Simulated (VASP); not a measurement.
# As in VASP: single point with PBE+D3(BJ)

Aim: the single point of As with PBE+D3(BJ).

Program: VASP 6.6.1. These are calculated values, not measurements. Logs are shortened: lines on timing, memory, paths and dates and some standing lists are left out, and cuts for length are marked.

### 1 The cell of the first run

The cell holds a slab with vacuum, 2 atoms: a = 3.571 Å, b = 3.571 Å, c = 23.918 Å, α = 90.00°, β = 90.00°, γ = 120.00°.

### 2 Single point, PBE+D3(BJ)

The input, INCAR:

```
SYSTEM = As
PREC = Accurate ; ENCUT = 400
EDIFF = 1E-6 ; ISMEAR = 0
SIGMA = 0.04 ; LREAL = .False.
LASPH = .True. ; NELM = 120
ALGO = Normal ; ISIF = 2
LWAVE = .False. ; LCHARG = .False.
LDIPOL = .True. ; IDIPOL = 3
DIPOL = 0.5 0.5 0.647 ; GGA = PE
IVDW = 12 ; NBANDS = 12
GGA_COMPAT = .False. ; NELMDL = -8
```

The input, KPOINTS:

```
regular mesh
0
Gamma
  12 12 1
  0 0 0
```

The input, POSCAR:

```
As
1.0
    3.5708955110      0.0000000000      0.0000000000
   -1.7854477555      3.0924862268      0.0000000000
    0.0000000000      0.0000000000     23.9178377607
As
2
Direct
    0.3333333333      0.6666666667      0.6168167678
    0.6666666667      0.3333333333      0.6774841833
```

Potentials or basis: VASP PAW PBE potentials, release 64 (As).

Started as:

```console
> cat potpaw_PBE.64/As/POTCAR > POTCAR
> mpirun -np 1 vasp_std > vasp.out
```

OUTCAR:

```text
SYSTEM = As
   PREC = Accurate
   ENCUT = 400
   EDIFF = 1E-6
   ISMEAR = 0
   LREAL = .False.
   LASPH = .True.
   NELM = 120
   ISIF = 2
   GGA = PE
   IVDW = 12
   NELMDL = -8
 IVDW          = 12

 ion  position               nearest neighbor table
   1  0.333  0.667  0.617-   2 2.52   2 2.52   2 2.52
   2  0.667  0.333  0.677-   1 2.52   1 2.52   1 2.52

  LATTYP: Found a hexagonal cell.
 ALAT       =     3.5708955110
 C/A-ratio  =     6.6979942950

  Lattice vectors:

 A1 = (   3.5708955110,   0.0000000000,   0.0000000000)
 A2 = (  -1.7854477555,   3.0924862268,   0.0000000000)
 A3 = (   0.0000000000,   0.0000000000,  23.9178377607)

Analysis of symmetry for initial positions (statically):
=====================================================================
 Subroutine PRICEL returns:
 Original cell was already a primitive cell.

 Routine SETGRP: Setting up the symmetry group for a
 hexagonal supercell.

 Subroutine GETGRP returns: Found 12 space group operations
 (whereof  6 operations were pure point group operations)
 out of a pool of 24 trial point group operations.

The static configuration has the point symmetry C_3v.
 The point group associated with its full space group is D_3d.

Analysis of symmetry for dynamics (positions and initial velocities):
=====================================================================
 Subroutine PRICEL returns:
 Original cell was already a primitive cell.

 Routine SETGRP: Setting up the symmetry group for a
 hexagonal supercell.

 Subroutine GETGRP returns: Found 12 space group operations
 (whereof  6 operations were pure point group operations)
 out of a pool of 24 trial point group operations.

The dynamic configuration has the point symmetry C_3v.
 The point group associated with its full space group is D_3d.

 Subroutine INISYM returns: Found 12 space group operations
 (whereof  6 operations are pure point group operations),
 and found     1 'primitive' translations

----------------------------------------------------------------------------------------

                                     Primitive cell

  volume of cell :     264.1234

  direct lattice vectors                    reciprocal lattice vectors
     3.570895511  0.000000000  0.000000000     0.280041798  0.161682208  0.000000000
    -1.785447755  3.092486227  0.000000000     0.000000000  0.323364415  0.000000000
     0.000000000  0.000000000 23.917837761     0.000000000  0.000000000  0.041809799

  length of vectors
     3.570895511  3.570895511 23.917837761     0.323364415  0.323364415  0.041809799

  position of ions in fractional coordinates (direct lattice)
     0.333333333  0.666666667  0.616816768
     0.666666667  0.333333333  0.677484183

  ion indices of the primitive-cell ions
   primitive index   ion index
                 1           1
                 2           2

----------------------------------------------------------------------------------------

 KPOINTS: regular mesh

Automatic generation of k-mesh.
 Grid dimensions read from file:
 generate k-points for:   12   12    1

 Generating k-lattice:

  Cartesian coordinates                     Fractional coordinates (reciprocal lattice)
     0.023336817  0.013473517  0.000000000     0.083333333  0.000000000  0.000000000
     0.000000000  0.026947035  0.000000000     0.000000000  0.083333333  0.000000000
     0.000000000  0.000000000  0.041809799     0.000000000  0.000000000  1.000000000

  Length of vectors
     0.026947035  0.026947035  0.041809799

  Shift w.r.t. Gamma in fractional coordinates (k-lattice)
     0.000000000  0.000000000  0.000000000

 Subroutine IBZKPT returns following result:
 ===========================================

 Found     19 irreducible k-points:

 Following reciprocal coordinates:
            Coordinates               Weight
  0.000000  0.000000  0.000000      1.000000
  0.083333  0.000000  0.000000      6.000000
  0.166667  0.000000  0.000000      6.000000
  0.250000  0.000000  0.000000      6.000000
  0.333333  0.000000  0.000000      6.000000
  0.416667  0.000000  0.000000      6.000000
[... 11 lines left out ...]
  0.333333  0.250000  0.000000     12.000000
  0.333333  0.333333  0.000000      2.000000
   k-points           NKPTS =     19   k-points in BZ     NKDIM =     19   number of bands    NBANDS=     12
   number of dos      NEDOS =    301   number of ions     NIONS =      2
   total plane-waves  NPLWV =  92160
   dimension x,y,z NGX =    24 NGY =   24 NGZ =  160
   dimension x,y,z NGXF=    48 NGYF=   48 NGZF=  320
   ions per type =               2
   NGX,Y,Z   is equivalent  to a cutoff of  11.17, 11.17, 11.12 a.u.
   NGXF,Y,Z  is equivalent  to a cutoff of  22.35, 22.35, 22.24 a.u.
 SYSTEM =  As
   PREC   = accura    normal or accurate (medium, high low for compatibility)
   ISTART =      0    job   : 0-new  1-cont  2-samecut
   ICHARG =      2    charge: 1-file 2-atom 10-const
   ISPIN  =      1    spin polarized calculation?
   LNONCOLLINEAR =      F non collinear calculations
   LSORBIT =      F    spin-orbit coupling
   LASPH  =      T    aspherical Exc in radial PAW
   ENCUT  =  400.0 eV  29.40 Ry    5.42 a.u.   5.82  5.82 39.00*2*pi/ulx,y,z
   NELM   =    120;   NELMIN=  2; NELMDL= -8     # of ELM steps
   EDIFF  = 0.1E-05   stopping-criterion for ELM
   LREAL  =      F    real-space projection
   EDIFFG = 0.1E-04   stopping-criterion for IOM
   NSW    =      0    number of steps for IOM
   IBRION =     -1    ionic relax: 0-MD 1-quasi-New 2-CG
   NFREE  =      0    steps in history (QN), initial steepest desc. (CG)
   ISIF   =      2    stress and relaxation
   ISYM   =      2    0-nonsym 1-usesym 2-fastsym
   POTIM  = 0.5000    time-step for ionic-motion
   TEBEG  =    0.0;   TEEND  =   0.0 temperature during run
   PSTRESS=    0.0 pullay stress
   NELECT =      10.0000    total number of electrons
   NUPDOWN=      -1.0000    fix difference up-down
   EMIN   =  10.00;   EMAX   =-10.00  energy-range for DOS
   EFERMI =   0.00;   METHOD = LEGACY
   ISMEAR =     0;   SIGMA  =   0.04  broadening in eV -4-tet -1-fermi 0-gaus
   EFERMI_NEDOS =   21; number of points for ismear=-14 and -15
   IALGO  =     38    algorithm
   IMIX   =      4    mixing-type and parameters
     AMIX     =   0.40;   BMIX     =  1.00
     AMIX_MAG =   1.60;   BMIX_MAG =  1.00
  volume/ion in A,a.u.               =     132.06       891.20
  Fermi-wavevector in a.u.,A,eV,Ry     =   0.549717  1.038815  4.111529  0.302189
  Thomas-Fermi vector in A             =   1.580970
   LORBIT       =      0    0 simple, 1 ext, 2 COOP (PROOUT), +10 PAW based schemes
   GGA     = PE    functional components
   LHFCALC =     F    Hartree Fock is set to
   AEXX    =    0.0000 exact exchange contribution
   IVDW    =    12    specifies the selected vdW correction
   LEPSILON=     F    determine dielectric tensor
   LRPA    =     F    only Hartree local field effects (RPA)
 non-spin polarized calculation
 Gauss-broadening in eV      SIGMA  =   0.04
  energy-cutoff  :      400.00
  volume of cell :      264.12
 maximum number of plane-waves:      4822
 NGX is ok and might be reduce to    24

 dipolmoment           0.000000      0.000000     -0.000000 electrons x Angstroem

 number of electron      10.0000000 magnetization

 dipolmoment           0.000000      0.000000      0.000000 electrons x Angstroem

 Free energy of the ion-electron system (eV)
  ---------------------------------------------------
  ext. energy  EPLUGINS =         0.00000000
  ---------------------------------------------------
  free energy    TOTEN  =        -9.31629185 eV

  energy without entropy =       -9.31629185  energy(sigma->0) =       -9.31629185

 E-fermi :  -3.1981     XC(G=0):  -2.2217

 val. band max:       -3.4128680629   @ k =   0.0000   0.0000   0.0000
 cond. band min:      -2.0965698952   @ k =   0.3333   0.0000   0.0000
 fundamental gap:      1.3162981677
 Fermi energy:        -3.1981131764

 k-point     1 :       0.0000    0.0000    0.0000
  band No.  band energies     occupation
      1     -17.1076      2.00000
      2     -11.0529      2.00000
      3      -4.4674      2.00000
      4      -3.4129      2.00000
      5      -3.4129      2.00000
      6      -1.4612      0.00000
      7      -0.0719      0.00000
      8      -0.0719      0.00000
      9       1.1048      0.00000
     10       1.3076      0.00000
     11       1.8275      0.00000
     12       2.2160      0.00000

 k-point     2 :       0.0833    0.0000    0.0000
  band No.  band energies     occupation
      1     -17.0137      2.00000
      2     -11.0301      2.00000
      3      -4.4166      2.00000
      4      -4.3290      2.00000
      5      -3.6273      2.00000
      6      -0.8927      0.00000
      7      -0.1877      0.00000
      8       0.1264      0.00000
      9       1.2576      0.00000
     10       1.4237      0.00000
     11       1.9380      0.00000
     12       2.3319      0.00000

 k-point     3 :       0.1667    0.0000    0.0000
  band No.  band energies     occupation
      1     -16.7346      2.00000
      2     -11.0033      2.00000
      3      -5.7068      2.00000
      4      -4.2986      2.00000
      5      -4.0997      2.00000
      6      -1.3399      0.00000
      7       0.4639      0.00000
      8       0.4962      0.00000
      9       1.6032      0.00000
     10       1.7908      0.00000
     11       2.2624      0.00000
     12       2.6575      0.00000
[... 211 lines left out ...]
 k-point    18 :       0.3333    0.2500    0.0000
  band No.  band energies     occupation
      1     -14.1423      2.00000
      2     -12.9287      2.00000
      3      -7.7184      2.00000
      4      -6.1987      2.00000
      5      -5.3118      2.00000
      6      -1.6288      0.00000
      7       0.2237      0.00000
      8       0.8855      0.00000
      9       4.1875      0.00000
     10       4.6448      0.00000
     11       4.8439      0.00000
     12       5.4416      0.00000

 k-point    19 :       0.3333    0.3333    0.0000
  band No.  band energies     occupation
      1     -13.5154      2.00000
      2     -13.5154      2.00000
      3      -7.9481      2.00000
      4      -5.7395      2.00000
      5      -5.7395      2.00000
      6      -1.8843      0.00000
      7       0.7051      0.00000
      8       0.7051      0.00000
      9       4.3563      0.00000
     10       5.4000      0.00000
     11       5.4000      0.00000
     12       6.1047      0.00000

------------------------ aborting loop because EDIFF is reached ----------------------------------------

 vacuum level on the upper side and lower side of the slab       (xc-potential included)        -0.007        -0.007

 Edisp (eV)   -0.42231

 E8    (eV) :    -0.1916

  FORCE on cell =-STRESS in cart. coord.  units (eV):
  Direction    XX          YY          ZZ          XY          YZ          ZX
  --------------------------------------------------------------------------------------
  -------------------------------------------------------------------------------------
  Total      -0.24885    -0.24885    -0.86293     0.00000     0.00000     0.00000
  in kB      -1.50951    -1.50951    -5.23455     0.00000     0.00000     0.00000
  external pressure =       -2.75 kB  Pullay stress =        0.00 kB

 VOLUME and BASIS-vectors are now :
 -----------------------------------------------------------------------------
  energy-cutoff  :      400.00
  volume of cell :      264.12
      direct lattice vectors                 reciprocal lattice vectors
     3.570895511  0.000000000  0.000000000     0.280041798  0.161682208  0.000000000
    -1.785447755  3.092486227  0.000000000     0.000000000  0.323364415  0.000000000
     0.000000000  0.000000000 23.917837761     0.000000000  0.000000000  0.041809799

 POSITION                                       TOTAL-FORCE (eV/Angst)
 -----------------------------------------------------------------------------------
     -0.00000      2.06166     14.75292        -0.000000      0.000000      0.589364
      1.78545      1.03083     16.20396         0.000000      0.000000     -0.589364
 -----------------------------------------------------------------------------------
    total drift:                                0.000000     -0.000000      0.000003

  FREE ENERGIE OF THE ION-ELECTRON SYSTEM (eV)
  ---------------------------------------------------
  free  energy   TOTEN  =        -9.7385980111 eV

  energy  without entropy=       -9.7385980111  energy(sigma->0) =       -9.73859801

 vacuum level on the upper side and lower side of the slab         1.577         1.576
```

It took 41 s on 1 thread of Intel Xeon 8481C, shared host; peak memory 0.28 GiB.

What came out:

| Property | Result |
| --- | --- |
| Free energy | -9.7386 eV |
| Largest force | 0.589 eV/Å |
| Band gap on the k mesh | 1.32 eV (least direct gap 1.95 eV) |
| Dispersion energy per atom | -0.211 eV |

Forces in eV/Å, atoms in the order of the input:
```
As   0.000  0.000  0.589
As   0.000  0.000 -0.589
```

Levels at points of the mesh, in eV from the valence-band top:
```
           k point  band 1  band 2  band 3  band 4  band 5  band 6  band 7  band 8  band 9  band 10
(0.00, 0.00, 0.00)  -13.69   -7.64   -1.05    0.00    0.00    1.95    3.34    3.34    4.52     4.72
(0.50, 0.00, 0.00)  -11.21   -9.31   -3.76   -1.96   -1.93    1.81    2.64    4.15    5.88     7.99
```
